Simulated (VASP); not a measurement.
**Ti3N3O: single point with PBE**

Ti3N3O, a slab with vacuum:

```
CELL_PARAMETERS angstrom
3.00286 0.00000 0.00000
0.00000 3.00286 0.00000
0.00000 0.00000 19.75849
ATOMIC_POSITIONS crystal
Ti 0.50000 0.50000 0.20244
Ti 0.00000 0.00000 0.30725
Ti 0.50000 0.50000 0.42637
N 0.00000 0.00000 0.20244
N 0.50000 0.50000 0.30557
N 0.00000 0.00000 0.41292
O 0.00000 0.00000 0.48527
```

```json
{
  "Program": "VASP 6.6.1",
  "Task": "single point",
  "Functional": "PBE",
  "Potentials or basis": "VASP PAW PBE potentials, release 64 (Ti_sv, N_h, O_h)",
  "Cutoff": "1000 eV",
  "k mesh": "9 × 9 × 1",
  "Occupations": "gaussian, width 0.1 eV",
  "Spin": "no spin polarisation"
}
```

| Item | Value |
| --- | --- |
| Largest force | 1.157 eV/Å |
| Band gap on the k mesh | zero (an odd number of electrons rules out a gap without spin polarisation) |

Forces in eV/Å, atoms in the order of the input:
```
Ti   0.000  0.000  1.054
Ti   0.000  0.000 -1.157
Ti   0.000  0.000  0.008
N    0.000  0.000 -0.971
N    0.000  0.000  1.044
N    0.000  0.000 -0.041
O    0.000  0.000  0.062
```

Levels at points of the mesh, in eV from the Fermi level:
```csv
k point,band 25,band 26,band 27,band 28,band 29,band 30,band 31,band 32,band 33,band 34
"(0.00, 0.00, 0.00)",-2.82,-2.82,-2.22,-1.95,-1.95,-1.01,-0.39,0.39,0.75,0.75
```

Run time: 9.6 min on 1 thread of Intel(R) Xeon(R) Platinum 8259CL CPU @ 2.50GHz (Skylake/Cascade Lake), with other jobs on the host, peak memory 0.64 GiB.

Caveat: an odd number of electrons without spin polarisation forces a metal; a magnetic or distorted state may lie lower.
